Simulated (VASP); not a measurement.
# Ga in VASP: single point with PBE

Aim: the single point of Ga with PBE.

All numbers are computed with VASP 6.6.1; they aren't measurements. Logs are shortened: lines on timing, memory, paths and dates and some standing lists are left out, and cuts for length are marked.

**1. The cell of the first run**

The cell holds a sublattice, 1 atom: a = 4.003 Å, b = 4.003 Å, c = 4.003 Å, α = 90.00°, β = 90.00°, γ = 90.00°.

**2. Single point, PBE**

The input, INCAR:

```
PREC = Accurate ; ENCUT = 400
EDIFF = 1E-6 ; ISMEAR = 0
SIGMA = 0.1 ; LREAL = F
LASPH = T ; NELM = 120
ALGO = Normal ; ISIF = 2
LWAVE = F ; LCHARG = F
GGA = PE ; NBANDS = 12
GGA_COMPAT = F
```

The input, KPOINTS:

```
regular mesh
0
Gamma
  8 8 8
```

The input, POSCAR:

```
Ga
1.0
    4.0027918700      0.0000000000      0.0000000000
    0.0000000000      4.0027918700      0.0000000000
    0.0000000000      0.0000000000      4.0027918700
Ga
1
Direct
    0.0000000000      0.0000000000      0.0000000000
```

Potentials or basis: VASP PAW PBE potentials, release 64 (Ga_d).

Launch:

```console
$ cat potpaw_PBE.64/Ga_d/POTCAR > POTCAR
$ mpirun -np 1 vasp_std > vasp.out
```

OUTCAR:

```text
PREC = Accurate
   ENCUT = 400
   EDIFF = 1E-6
   ISMEAR = 0
   LREAL = F
   LASPH = T
   NELM = 120
   ISIF = 2
   GGA = PE

 ion  position               nearest neighbor table
   1  0.000  0.000  0.000-

  LATTYP: Found a simple cubic cell.
 ALAT       =     4.0027918700

  Lattice vectors:

 A1 = (   4.0027918700,   0.0000000000,   0.0000000000)
 A2 = (   0.0000000000,   4.0027918700,   0.0000000000)
 A3 = (   0.0000000000,   0.0000000000,   4.0027918700)

Analysis of symmetry for initial positions (statically):
=====================================================================
 Subroutine PRICEL returns:
 Original cell was already a primitive cell.

 Routine SETGRP: Setting up the symmetry group for a
 simple cubic supercell.

 Subroutine GETGRP returns: Found 48 space group operations
 (whereof 48 operations were pure point group operations)
 out of a pool of 48 trial point group operations.

The static configuration has the point symmetry O_h .

Analysis of symmetry for dynamics (positions and initial velocities):
=====================================================================
 Subroutine PRICEL returns:
 Original cell was already a primitive cell.

 Routine SETGRP: Setting up the symmetry group for a
 simple cubic supercell.

 Subroutine GETGRP returns: Found 48 space group operations
 (whereof 48 operations were pure point group operations)
 out of a pool of 48 trial point group operations.

The dynamic configuration has the point symmetry O_h .

 Subroutine INISYM returns: Found 48 space group operations
 (whereof 48 operations are pure point group operations),
 and found     1 'primitive' translations

----------------------------------------------------------------------------------------

                                     Primitive cell

  volume of cell :      64.1341

  direct lattice vectors                    reciprocal lattice vectors
     4.002791870  0.000000000  0.000000000     0.249825630  0.000000000  0.000000000
     0.000000000  4.002791870  0.000000000     0.000000000  0.249825630  0.000000000
     0.000000000  0.000000000  4.002791870     0.000000000  0.000000000  0.249825630

  length of vectors
     4.002791870  4.002791870  4.002791870     0.249825630  0.249825630  0.249825630

  position of ions in fractional coordinates (direct lattice)
     0.000000000  0.000000000  0.000000000

  ion indices of the primitive-cell ions
   primitive index   ion index
                 1           1

----------------------------------------------------------------------------------------

 KPOINTS: regular mesh

Automatic generation of k-mesh.
 Grid dimensions read from file:
 generate k-points for:    8    8    8

 Generating k-lattice:

  Cartesian coordinates                     Fractional coordinates (reciprocal lattice)
     0.031228204  0.000000000  0.000000000     0.125000000  0.000000000  0.000000000
     0.000000000  0.031228204  0.000000000     0.000000000  0.125000000  0.000000000
     0.000000000  0.000000000  0.031228204     0.000000000  0.000000000  0.125000000

  Length of vectors
     0.031228204  0.031228204  0.031228204

  Shift w.r.t. Gamma in fractional coordinates (k-lattice)
     0.000000000  0.000000000  0.000000000

 Subroutine IBZKPT returns following result:
 ===========================================

 Found     35 irreducible k-points:

 Following reciprocal coordinates:
            Coordinates               Weight
  0.000000  0.000000  0.000000      1.000000
  0.125000  0.000000  0.000000      6.000000
  0.250000  0.000000  0.000000      6.000000
  0.375000  0.000000  0.000000      6.000000
  0.500000  0.000000  0.000000      3.000000
  0.125000  0.125000  0.000000     12.000000
[... 16 lines left out ...]
  0.375000  0.375000  0.125000     24.000000
  0.500000  0.375000  0.125000     24.000000
 [... further k-points ...]
   k-points           NKPTS =     35   k-points in BZ     NKDIM =     35   number of bands    NBANDS=     12
   number of dos      NEDOS =    301   number of ions     NIONS =      1
   total plane-waves  NPLWV =  21952
   dimension x,y,z NGX =    28 NGY =   28 NGZ =   28
   dimension x,y,z NGXF=    56 NGYF=   56 NGZF=   56
   ions per type =               1
   NGX,Y,Z   is equivalent  to a cutoff of  11.63, 11.63, 11.63 a.u.
   NGXF,Y,Z  is equivalent  to a cutoff of  23.26, 23.26, 23.26 a.u.
 SYSTEM =  unknown system
   PREC   = accura    normal or accurate (medium, high low for compatibility)
   ISTART =      0    job   : 0-new  1-cont  2-samecut
   ICHARG =      2    charge: 1-file 2-atom 10-const
   ISPIN  =      1    spin polarized calculation?
   LNONCOLLINEAR =      F non collinear calculations
   LSORBIT =      F    spin-orbit coupling
   LASPH  =      T    aspherical Exc in radial PAW
   ENCUT  =  400.0 eV  29.40 Ry    5.42 a.u.   6.53  6.53  6.53*2*pi/ulx,y,z
   NELM   =    120;   NELMIN=  2; NELMDL= -5     # of ELM steps
   EDIFF  = 0.1E-05   stopping-criterion for ELM
   LREAL  =      F    real-space projection
   EDIFFG = 0.1E-04   stopping-criterion for IOM
   NSW    =      0    number of steps for IOM
   IBRION =     -1    ionic relax: 0-MD 1-quasi-New 2-CG
   NFREE  =      0    steps in history (QN), initial steepest desc. (CG)
   ISIF   =      2    stress and relaxation
   ISYM   =      2    0-nonsym 1-usesym 2-fastsym
   POTIM  = 0.5000    time-step for ionic-motion
   TEBEG  =    0.0;   TEEND  =   0.0 temperature during run
   PSTRESS=    0.0 pullay stress
   NELECT =      13.0000    total number of electrons
   NUPDOWN=      -1.0000    fix difference up-down
   EMIN   =  10.00;   EMAX   =-10.00  energy-range for DOS
   EFERMI =   0.00;   METHOD = LEGACY
   ISMEAR =     0;   SIGMA  =   0.10  broadening in eV -4-tet -1-fermi 0-gaus
   EFERMI_NEDOS =   21; number of points for ismear=-14 and -15
   IALGO  =     38    algorithm
   IMIX   =      4    mixing-type and parameters
     AMIX     =   0.40;   BMIX     =  1.00
     AMIX_MAG =   1.60;   BMIX_MAG =  1.00
  volume/ion in A,a.u.               =      64.13       432.80
  Fermi-wavevector in a.u.,A,eV,Ry     =   0.961670  1.817294 12.582805  0.924810
  Thomas-Fermi vector in A             =   2.091063
   LORBIT       =      0    0 simple, 1 ext, 2 COOP (PROOUT), +10 PAW based schemes
   GGA     = PE    functional components
   LHFCALC =     F    Hartree Fock is set to
   AEXX    =    0.0000 exact exchange contribution
   IVDW    =     0    specifies the selected vdW correction
   LEPSILON=     F    determine dielectric tensor
   LRPA    =     F    only Hartree local field effects (RPA)
 non-spin polarized calculation
 Gauss-broadening in eV      SIGMA  =   0.10
  energy-cutoff  :      400.00
  volume of cell :       64.13
 maximum number of plane-waves:      1189
 NGX is ok and might be reduce to    28
   NGX = 13   NGY = 13   NGZ = 13

 number of electron      13.0000023 magnetization

 Free energy of the ion-electron system (eV)
  ---------------------------------------------------
  ext. energy  EPLUGINS =         0.00000000
  ---------------------------------------------------
  free energy    TOTEN  =        -1.47870930 eV

  energy without entropy =       -1.47316689  energy(sigma->0) =       -1.47593809

 E-fermi :  -0.5568     XC(G=0):  -6.0762

 val. band max:       -0.6467587052   @ k =   0.5000   0.5000   0.0000
 cond. band min:      -0.5459683498   @ k =   0.5000   0.5000   0.1250
 fundamental gap:      0.1007903554
 Fermi energy:        -0.5567854105

 k-point     1 :       0.0000    0.0000    0.0000
  band No.  band energies     occupation
      1     -16.1787      2.00000
      2     -16.1787      2.00000
      3     -16.1600      2.00000
      4     -16.1600      2.00000
      5     -16.1600      2.00000
      6      -7.0249      2.00000
      7       2.4247      0.00000
      8       2.4247      0.00000
      9       2.4247      0.00000
     10       3.9743      0.00000
     11       6.0468      0.00000
     12       6.0468      0.00000

 k-point     2 :       0.1250    0.0000    0.0000
  band No.  band energies     occupation
      1     -16.1786      2.00000
      2     -16.1764      2.00000
      3     -16.1607      2.00000
      4     -16.1607      2.00000
      5     -16.1600      2.00000
      6      -6.9310      2.00000
      7       1.3362      0.00000
      8       2.5069      0.00000
      9       2.5069      0.00000
     10       4.4971      0.00000
     11       6.1724      0.00000
     12       6.9892      0.00000

 k-point     3 :       0.2500    0.0000    0.0000
  band No.  band energies     occupation
      1     -16.1783      2.00000
      2     -16.1705      2.00000
      3     -16.1622      2.00000
      4     -16.1622      2.00000
      5     -16.1599      2.00000
      6      -6.6758      2.00000
      7      -0.1464      0.00000
      8       2.7235      0.00000
      9       2.7235      0.00000
     10       5.0597      0.00000
     11       6.5351      0.00000
     12       8.5412      0.00000
[... 286 lines left out ...]
 k-point    23 :       0.3750    0.3750    0.1250
  band No.  band energies     occupation
      1     -16.1687      2.00000
      2     -16.1684      2.00000
      3     -16.1643      2.00000
      4     -16.1643      2.00000
      5     -16.1569      2.00000
      6      -5.6505      2.00000
      7      -0.4175      0.04883
      8      -0.2736      0.00006
      9       2.6583      0.00000
     10       4.1033      0.00000
     11       7.6395      0.00000
     12       8.2645      0.00000

 k-point    24 :       0.5000    0.3750    0.1250
  band No.  band energies     occupation
      1     -16.1692      2.00000
      2     -16.1681      2.00000
      3     -16.1649      2.00000
      4     -16.1642      2.00000
      5     -16.1549      2.00000
      6      -5.5075      2.00000
      7      -0.7571      1.99538
      8      -0.1414      0.00000
      9       2.7916      0.00000
     10       3.6372      0.00000
     11       7.6731      0.00000
     12       8.1819      0.00000

 [... further k-points ...]
[... 5 lines left out ...]
  --------------------------------------------------------------------------------------
  -------------------------------------------------------------------------------------
  Total       -1.3596083     -1.3596083     -1.3596083      0.0000000      0.0000000     -0.0000000
  in kB      -33.9652926    -33.9652926    -33.9652926      0.0000000      0.0000000     -0.0000000
  external PRESSURE =     -33.9652926 kB  Pullay stress =       0.0000000 kB

 VOLUME and BASIS-vectors are now :
 -----------------------------------------------------------------------------
  energy-cutoff  :      400.00
  volume of cell :       64.13
      direct lattice vectors                 reciprocal lattice vectors
     4.002791870  0.000000000  0.000000000     0.249825630  0.000000000  0.000000000
     0.000000000  4.002791870  0.000000000     0.000000000  0.249825630  0.000000000
     0.000000000  0.000000000  4.002791870     0.000000000  0.000000000  0.249825630

 POSITION                                       TOTAL-FORCE (eV/Angst)
 -----------------------------------------------------------------------------------
      0.00000      0.00000      0.00000         0.000000      0.000000      0.000000
 -----------------------------------------------------------------------------------
    total drift:                               -0.000000     -0.000000     -0.000000

  FREE ENERGIE OF THE ION-ELECTRON SYSTEM (eV)
  ---------------------------------------------------
  free  energy   TOTEN  =        -1.4787092969 eV

  energy  without entropy=       -1.4731668862  energy(sigma->0) =       -1.47593809
```

Run time: 7.2 s. Hardware: 1 thread of Intel Xeon Platinum 8559C (Emerald Rapids), shared host; peak memory 0.15 GiB.

What came out:

* Free energy: -1.4787 eV
* Pressure: -3.4 GPa
